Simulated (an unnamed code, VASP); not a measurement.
**NiO: VASP beside the unnamed code**

```xyz
2
Lattice="2.7831 0.0000 0.0000 -1.3915 2.4102 0.0000 0.0000 0.0000 2.7161" Properties=species:S:1:pos:R:3 pbc="T T T"
Ni    0.0000    0.0000    0.0000
O     1.3915    0.8034    1.3581
```

Alike in both runs: task single point; functional HF; k mesh 6 × 6 × 5; occupations fermi-dirac, width 0.05 eV; collinear spin.

```csv
,VASP,unnamed code
version,VASP 6.6.1,unnamed code
potentials or method,"VASP PAW PBE potentials, release 64 (Ni, O)",unnamed-code PAW
plane-wave cutoff (eV),520,420
valence electrons in the cell,16,24
```

|  | VASP | unnamed code | unnamed code less VASP |
| --- | --- | --- | --- |
| gap on the k mesh at the Fermi level (eV) | 11.70 | 11.66 | -0.045 |
| least direct gap on the mesh (eV) | 11.70 | 11.66 | -0.045 |
| pressure (GPa) | 17.8 | 17.0 | -0.77 |
| traceless stress, the component that is largest in VASP (GPa) | -11.53 | -11.71 | -0.181 |
| net moment per atom (μB) | 1.00 | 1.00 | 0.000 |
| size of the moment on the site where the two differ most (μB) | 1.87 | 1.88 | +0.007 |

VASP's potentials were made for PBE, not for HF. Site moments also hang on the region over which each program counts them. VASP's potentials hold 16 valence electrons a cell and the unnamed code's 24, so a difference there can come from the potentials and not from the codes.

The k mesh is coarse, so the values compare programs but aren't converged. Noted on the unnamed code's run: the magnetic or orbital state may not be the lowest; Pulay correction over one GPa; odd divisions of the mesh miss points on the zone boundary, where band edges often lie, so the gap on the mesh can be too wide.

Run times:

|  | VASP | unnamed code |
| --- | --- | --- |
| wall time | not given | 35 s |
| run on | 1 core | 2 threads |
| processor | virtual AMD Turin | AMD EPYC 7R13 (Zen 3) |
| GPUs | none | 1 NVIDIA H100 GPU |
| launch command | `mpirun -np 1 vasp_std > vasp.out` | not recorded |

Each run was timed once on a shared host, so it is rough. A run may also have computed things that aren't shown. The unnamed code was a development build. These times show the scale of the cost.
